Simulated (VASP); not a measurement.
# Al4C in VASP: notebook

The runs below take Al4C through single point, with PBE.

All numbers are computed with VASP 6.6.1; they aren't measurements. Logs are shortened: lines on timing, memory, paths and dates and some standing lists are left out, and cuts for length are marked.

## (1) The cell of the first run

The cell holds a slab with vacuum, 5 atoms: a = 2.857 Å, b = 4.040 Å, c = 19.743 Å, α = 90.00°, β = 90.00°, γ = 90.00°.

## (2) Single point, PBE

The input, INCAR:

```
PREC = Accurate ; ENCUT = 520
EDIFF = 1E-6 ; ISMEAR = 0
SIGMA = 0.1 ; LREAL = F
LASPH = T ; NELM = 120
ALGO = Normal ; ISIF = 2
LWAVE = F ; LCHARG = F
LDIPOL = T ; IDIPOL = 3
DIPOL = 0.5 0.5 0.353 ; GGA = PE
NBANDS = 16 ; GGA_COMPAT = F
NELMDL = -8
```

The input, KPOINTS:

```
Automatic mesh
0
Gamma
  9 7 1
```

The input, POSCAR:

```
Al4C
1.0
    2.8567582919      0.0000000000      0.0000000000
    0.0000000000      4.0400663209      0.0000000000
    0.0000000000      0.0000000000     19.7432786534
Al C
4 1
Direct
    0.5000000000      0.5000000000      0.2026005949
    0.0000000000      0.0000000000      0.2749482111
    0.5000000000      0.5000000000      0.3495466412
    0.0000000000      0.0000000000      0.4175232897
    0.0000000000      0.0000000000      0.5182439727
```

Potentials or basis: VASP PAW PBE potentials, release 64 (Al, C).

Run with:

```console
$ cat potpaw_PBE.64/Al/POTCAR potpaw_PBE.64/C/POTCAR > POTCAR
$ mpirun -np 1 vasp_std > vasp.out
```

OUTCAR:

```text
PREC = Accurate
   ENCUT = 520
   EDIFF = 1E-6
   ISMEAR = 0
   LREAL = F
   LASPH = T
   NELM = 120
   ISIF = 2
   GGA = PE
   NELMDL = -8

 ion  position               nearest neighbor table
   1  0.500  0.500  0.203-   2 2.86   2 2.86   2 2.86   2 2.86   3 2.90
   2  0.000  0.000  0.275-   4 2.81   1 2.86   1 2.86   1 2.86   1 2.86   3 2.88   3 2.88   3 2.88
                             3 2.88
   3  0.500  0.500  0.350-   4 2.81   4 2.81   4 2.81   4 2.81   2 2.88   2 2.88   2 2.88   2 2.88
                             1 2.90
   4  0.000  0.000  0.418-   5 1.99   3 2.81   3 2.81   3 2.81   3 2.81   2 2.81
   5  0.000  0.000  0.518-   4 1.99

  LATTYP: Found a simple orthorhombic cell.
 ALAT       =     2.8567582919
 B/A-ratio  =     1.4142135624
 C/A-ratio  =     6.9110777448

  Lattice vectors:

 A1 = (   2.8567582919,   0.0000000000,   0.0000000000)
 A2 = (   0.0000000000,   4.0400663209,   0.0000000000)
 A3 = (   0.0000000000,   0.0000000000,  19.7432786534)

Analysis of symmetry for initial positions (statically):
=====================================================================
 Subroutine PRICEL returns:
 Original cell was already a primitive cell.

 Routine SETGRP: Setting up the symmetry group for a
 simple orthorhombic supercell.

 Subroutine GETGRP returns: Found  4 space group operations
 (whereof  4 operations were pure point group operations)
 out of a pool of  8 trial point group operations.

The static configuration has the point symmetry C_2v.

Analysis of symmetry for dynamics (positions and initial velocities):
=====================================================================
 Subroutine PRICEL returns:
 Original cell was already a primitive cell.

 Routine SETGRP: Setting up the symmetry group for a
 simple orthorhombic supercell.

 Subroutine GETGRP returns: Found  4 space group operations
 (whereof  4 operations were pure point group operations)
 out of a pool of  8 trial point group operations.

The dynamic configuration has the point symmetry C_2v.

 Subroutine INISYM returns: Found  4 space group operations
 (whereof  4 operations are pure point group operations),
 and found     1 'primitive' translations

----------------------------------------------------------------------------------------

                                     Primitive cell

  volume of cell :     227.8669

  direct lattice vectors                    reciprocal lattice vectors
     2.856758292  0.000000000  0.000000000     0.350047116  0.000000000  0.000000000
     0.000000000  4.040066321  0.000000000     0.000000000  0.247520689  0.000000000
     0.000000000  0.000000000 19.743278653     0.000000000  0.000000000  0.050650149

  length of vectors
     2.856758292  4.040066321 19.743278653     0.350047116  0.247520689  0.050650149

  position of ions in fractional coordinates (direct lattice)
     0.500000000  0.500000000  0.202600595
     0.000000000  0.000000000  0.274948211
     0.500000000  0.500000000  0.349546641
     0.000000000  0.000000000  0.417523290
     0.000000000  0.000000000  0.518243973

  ion indices of the primitive-cell ions
   primitive index   ion index
                 1           1
                 2           2
                 3           3
                 4           4
                 5           5

----------------------------------------------------------------------------------------

 KPOINTS: Automatic mesh

Automatic generation of k-mesh.
 Grid dimensions read from file:
 generate k-points for:    9    7    1

 Generating k-lattice:

  Cartesian coordinates                     Fractional coordinates (reciprocal lattice)
     0.038894124  0.000000000  0.000000000     0.111111111  0.000000000  0.000000000
     0.000000000  0.035360098  0.000000000     0.000000000  0.142857143  0.000000000
     0.000000000  0.000000000  0.050650149     0.000000000  0.000000000  1.000000000

  Length of vectors
     0.038894124  0.035360098  0.050650149

  Shift w.r.t. Gamma in fractional coordinates (k-lattice)
     0.000000000  0.000000000  0.000000000

 Subroutine IBZKPT returns following result:
 ===========================================

 Found     20 irreducible k-points:

 Following reciprocal coordinates:
            Coordinates               Weight
  0.000000  0.000000  0.000000      1.000000
  0.111111  0.000000  0.000000      2.000000
  0.222222  0.000000  0.000000      2.000000
  0.333333  0.000000  0.000000      2.000000
  0.444444  0.000000  0.000000      2.000000
  0.000000  0.142857  0.000000      2.000000
[... 12 lines left out ...]
  0.333333  0.428571  0.000000      4.000000
  0.444444  0.428571  0.000000      4.000000
   k-points           NKPTS =     20   k-points in BZ     NKDIM =     20   number of bands    NBANDS=     16
   number of dos      NEDOS =    301   number of ions     NIONS =      5
   total plane-waves  NPLWV = 108000
   dimension x,y,z NGX =    24 NGY =   30 NGZ =  150
   dimension x,y,z NGXF=    48 NGYF=   60 NGZF=  300
   ions per type =               4   1
   NGX,Y,Z   is equivalent  to a cutoff of  13.97, 12.34, 12.63 a.u.
   NGXF,Y,Z  is equivalent  to a cutoff of  27.93, 24.69, 25.26 a.u.
 SYSTEM =  unknown system
   PREC   = accura    normal or accurate (medium, high low for compatibility)
   ISTART =      0    job   : 0-new  1-cont  2-samecut
   ICHARG =      2    charge: 1-file 2-atom 10-const
   ISPIN  =      1    spin polarized calculation?
   LNONCOLLINEAR =      F non collinear calculations
   LSORBIT =      F    spin-orbit coupling
   LASPH  =      T    aspherical Exc in radial PAW
   ENCUT  =  520.0 eV  38.22 Ry    6.18 a.u.   5.31  7.51 36.71*2*pi/ulx,y,z
   NELM   =    120;   NELMIN=  2; NELMDL= -8     # of ELM steps
   EDIFF  = 0.1E-05   stopping-criterion for ELM
   LREAL  =      F    real-space projection
   EDIFFG = 0.1E-04   stopping-criterion for IOM
   NSW    =      0    number of steps for IOM
   IBRION =     -1    ionic relax: 0-MD 1-quasi-New 2-CG
   NFREE  =      0    steps in history (QN), initial steepest desc. (CG)
   ISIF   =      2    stress and relaxation
   ISYM   =      2    0-nonsym 1-usesym 2-fastsym
   POTIM  = 0.5000    time-step for ionic-motion
   TEBEG  =    0.0;   TEEND  =   0.0 temperature during run
   PSTRESS=    0.0 pullay stress
   NELECT =      16.0000    total number of electrons
   NUPDOWN=      -1.0000    fix difference up-down
   EMIN   =  10.00;   EMAX   =-10.00  energy-range for DOS
   EFERMI =   0.00;   METHOD = LEGACY
   ISMEAR =     0;   SIGMA  =   0.10  broadening in eV -4-tet -1-fermi 0-gaus
   EFERMI_NEDOS =   21; number of points for ismear=-14 and -15
   IALGO  =     38    algorithm
   IMIX   =      4    mixing-type and parameters
     AMIX     =   0.40;   BMIX     =  1.00
     AMIX_MAG =   1.60;   BMIX_MAG =  1.00
  volume/ion in A,a.u.               =      45.57       307.54
  Fermi-wavevector in a.u.,A,eV,Ry     =   0.675390  1.276301  6.206314  0.456151
  Thomas-Fermi vector in A             =   1.752391
   LORBIT       =      0    0 simple, 1 ext, 2 COOP (PROOUT), +10 PAW based schemes
   GGA     = PE    functional components
   LHFCALC =     F    Hartree Fock is set to
   AEXX    =    0.0000 exact exchange contribution
   IVDW    =     0    specifies the selected vdW correction
   LEPSILON=     F    determine dielectric tensor
   LRPA    =     F    only Hartree local field effects (RPA)
 non-spin polarized calculation
 Gauss-broadening in eV      SIGMA  =   0.10
  energy-cutoff  :      520.00
  volume of cell :      227.87
 maximum number of plane-waves:      6163
 NGX is ok and might be reduce to    24
   NGX = 11   NGY = 15   NGZ = 73

 number of electron      16.0000000 magnetization

 dipolmoment           0.000000      0.000000      0.200739 electrons x Angstroem

 Free energy of the ion-electron system (eV)
  ---------------------------------------------------
  ext. energy  EPLUGINS =         0.00000000
  ---------------------------------------------------
  free energy    TOTEN  =       -17.43690977 eV

  energy without entropy =      -17.42078490  energy(sigma->0) =      -17.42884734

 E-fermi :  -1.1925     XC(G=0):  -4.5567

 val. band max:       -1.2368555793   @ k =   0.3333   0.2857   0.0000
 cond. band min:      -1.1574656113   @ k =   0.2222   0.2857   0.0000
 fundamental gap:      0.0793899679
 Fermi energy:        -1.1925147341

 k-point     1 :       0.0000    0.0000    0.0000
  band No.  band energies     occupation
      1     -11.5915      2.00000
      2     -10.7609      2.00000
      3      -8.5653      2.00000
      4      -5.1490      2.00000
      5      -3.2461      2.00000
      6      -2.6436      2.00000
[... 8 lines left out ...]
     15       3.6883      0.00000
     16       4.4990      0.00000

 k-point     2 :       0.1111    0.0000    0.0000
  band No.  band energies     occupation
      1     -11.3929      2.00000
      2     -10.5956      2.00000
      3      -8.3586      2.00000
      4      -4.9466      2.00000
      5      -3.0426      2.00000
      6      -2.4896      2.00000
[... 8 lines left out ...]
     15       3.2114      0.00000
     16       4.1521      0.00000

 k-point     3 :       0.2222    0.0000    0.0000
  band No.  band energies     occupation
      1     -10.8347      2.00000
      2     -10.0941      2.00000
      3      -7.7410      2.00000
      4      -4.3530      2.00000
      5      -2.4333      2.00000
      6      -2.0849      2.00000
[... 8 lines left out ...]
     15       3.4517      0.00000
     16       3.7881      0.00000
[... 286 lines left out ...]
 k-point    19 :       0.3333    0.4286    0.0000
  band No.  band energies     occupation
      1      -9.8384      2.00000
      2      -7.6935      2.00000
      3      -6.4965      2.00000
      4      -5.2133      2.00000
      5      -4.0918      2.00000
      6      -2.3099      2.00000
[... 8 lines left out ...]
     15       2.6695      0.00000
     16       4.0635      0.00000

 k-point    20 :       0.4444    0.4286    0.0000
  band No.  band energies     occupation
      1      -9.4120      2.00000
      2      -6.2216      2.00000
      3      -5.0619      2.00000
      4      -4.3461      2.00000
      5      -3.8423      2.00000
      6      -3.2186      2.00000
[... 8 lines left out ...]
     15       1.9404      0.00000
     16       3.7381      0.00000

------------------------ aborting loop because EDIFF is reached ----------------------------------------

 vacuum level on the upper side and lower side of the slab       (xc-potential included)         1.429        -1.622

  FORCE on cell =-STRESS in cart. coord.  units (eV):
  Direction    XX          YY          ZZ          XY          YZ          ZX
  --------------------------------------------------------------------------------------
  -------------------------------------------------------------------------------------
  Total       -5.1028089     -0.1420233     -0.6732900      0.0000000      0.0000000      0.0000000
  in kB      -35.8788584     -0.9985939     -4.7340349      0.0000000      0.0000000      0.0000000
  external PRESSURE =     -13.8704957 kB  Pullay stress =       0.0000000 kB

 VOLUME and BASIS-vectors are now :
 -----------------------------------------------------------------------------
  energy-cutoff  :      520.00
  volume of cell :      227.87
      direct lattice vectors                 reciprocal lattice vectors
     2.856758292  0.000000000  0.000000000     0.350047116  0.000000000  0.000000000
     0.000000000  4.040066321  0.000000000     0.000000000  0.247520689  0.000000000
     0.000000000  0.000000000 19.743278653     0.000000000  0.000000000  0.050650149

 POSITION                                       TOTAL-FORCE (eV/Angst)
 -----------------------------------------------------------------------------------
      1.42838      2.02003      4.00000         0.000000      0.000000      0.369398
      0.00000      0.00000      5.42838         0.000000      0.000000     -0.226249
      1.42838      2.02003      6.90120         0.000000      0.000000     -0.174949
      0.00000      0.00000      8.24328         0.000000      0.000000      0.024516
      0.00000      0.00000     10.23184         0.000000      0.000000      0.007284
 -----------------------------------------------------------------------------------
    total drift:                                0.000000      0.000000     -0.000089

  FREE ENERGIE OF THE ION-ELECTRON SYSTEM (eV)
  ---------------------------------------------------
  free  energy   TOTEN  =       -17.4369097747 eV

  energy  without entropy=      -17.4207848967  energy(sigma->0) =      -17.42884734

 vacuum level on the upper side and lower side of the slab         5.863         2.692
```

It took 3.5 min on 1 thread of Intel Xeon 8259CL, shared host; peak memory 0.35 GiB.

What came out:

```yaml
Free_energy: -17.4369 eV
Largest_force: 0.369 eV/Å
Band_gap_on_the_k_mesh: zero (bands 8 and 9 overlap by 0.76 eV)
```

Forces on the atoms (eV/Å):
```
Al   0.000  0.000  0.369
Al   0.000  0.000 -0.226
Al   0.000  0.000 -0.175
Al   0.000  0.000  0.025
C    0.000  0.000  0.007
```

Levels at points of the mesh, in eV from the Fermi level:
```csv
k point,band 6,band 7,band 8,band 9,band 10,band 11
"(0.00, 0.00, 0.00)",-1.45,-0.48,-0.25,0.54,0.86,2.32
```

## (3) Single point, PBE

INCAR, as its differences from that of step 2:

```diff
@@ -7,3 +7,3 @@
 LDIPOL = T ; IDIPOL = 3
-DIPOL = 0.5 0.5 0.353 ; GGA = PE
+DIPOL = 0.5 0.5 0.346 ; GGA = PE
 NBANDS = 16 ; GGA_COMPAT = F
```

The input, KPOINTS:

```
regular mesh
0
Gamma
  9 7 1
```

POSCAR, as its differences from that of step 2:

```diff
@@ -12,2 +12,2 @@
     0.0000000000      0.0000000000      0.4175232897
-    0.0000000000      0.0000000000      0.5182439727
+    0.5000000000      0.0000000000      0.4843458749
```

Potentials or basis: VASP PAW PBE potentials, release 64 (Al, C).

Run with:

```console
$ cat potpaw_PBE.64/Al/POTCAR potpaw_PBE.64/C/POTCAR > POTCAR
$ mpirun -np 1 vasp_std > vasp.out
```

It took 4.3 min on 1 thread of Intel Xeon 8259CL, shared host; peak memory 0.35 GiB.

The run converged. Its results:

```yaml
Free_energy: -18.8240 eV
Largest_force: 0.226 eV/Å
Band_gap_on_the_k_mesh: zero (bands 8 and 9 overlap by 1.22 eV)
```

Forces on the atoms (eV/Å):
```
Al   0.000  0.000  0.226
Al   0.000  0.000 -0.212
Al   0.000  0.000  0.013
Al   0.000  0.000 -0.028
C    0.000  0.000  0.001
```

Levels at points of the mesh, in eV from the Fermi level:
| k point | band 5 | band 6 | band 7 | band 8 | band 9 | band 10 | band 11 | band 12 |
| --- | --- | --- | --- | --- | --- | --- | --- | --- |
| (0.00, 0.00, 0.00) | -2.11 | -0.96 | -0.69 | -0.20 | 1.01 | 1.31 | 1.36 | 2.92 |

## (4) Single point, PBE

The input, INCAR:

```
SYSTEM = Al4C
  ALGO = Normal
  DIPOL = 0.5 0.5 0.333
  EDIFF = 1E-6
  ENCUT = 520
  GGA = PE
  GGA_COMPAT = .False.
  IDIPOL = 3
  ISIF = 2
  ISMEAR = 0
  LASPH = .True.
  LCHARG = .False.
  LDIPOL = .True.
  LREAL = .False.
  LWAVE = .False.
  NBANDS = 16
  NELM = 120
  NELMDL = -8
  PREC = Accurate
  SIGMA = 0.1
```

The input, KPOINTS:

```
k-points
0
Gamma
  9 7 1
  0 0 0
```

POSCAR, as its differences from that of step 3:

```diff
@@ -12,2 +12,2 @@
     0.0000000000      0.0000000000      0.4175232897
-    0.5000000000      0.0000000000      0.4843458749
+    0.0000000000      0.5000000000      0.4211434123
```

Run with:

```console
$ cat potpaw_PBE.64/Al/POTCAR potpaw_PBE.64/C/POTCAR > POTCAR
$ mpirun -np 1 vasp_std > vasp.out
```

Run time: 4.5 min. Hardware: 1 thread of Intel Xeon 8259CL, shared host; peak memory 0.35 GiB.

It converged, with:

| Property | Result |
| --- | --- |
| Free energy | -21.1191 eV |
| Largest force | 0.552 eV/Å |
| Band gap on the k mesh | zero (bands 8 and 9 overlap by 1.65 eV) |

Forces on the atoms (eV/Å):
```
Al   0.000  0.000  0.423
Al   0.000  0.000 -0.552
Al   0.000  0.000 -0.168
Al   0.000  0.000  0.283
C    0.000  0.000  0.014
```

Levels at points of the mesh, in eV from the Fermi level:
```tsv
k point	band 4	band 5	band 6	band 7	band 8	band 9	band 10	band 11	band 12	band 13
(0.00, 0.00, 0.00)	-4.55	-3.25	-2.15	-1.14	0.33	0.72	1.15	2.42	2.93	3.86
```

## (5) Summary

| cell | gap on the mesh (eV) | largest force (eV/Å) |
| --- | --- | --- |
| as given, atomic positions A | none | 0.37 |
| as given, atomic positions B | none | 0.23 |
| as given, atomic positions C | none | 0.55 |

Alike in all rows: task single point; level PBE; potentials or basis VASP PAW PBE potentials, release 64 (Al, C); no spin polarisation; k mesh 9 × 7 × 1; cutoff (eV) 520; smearing gaussian 0.1 eV.

Absolute energies hang on the potentials; compare differences alone.
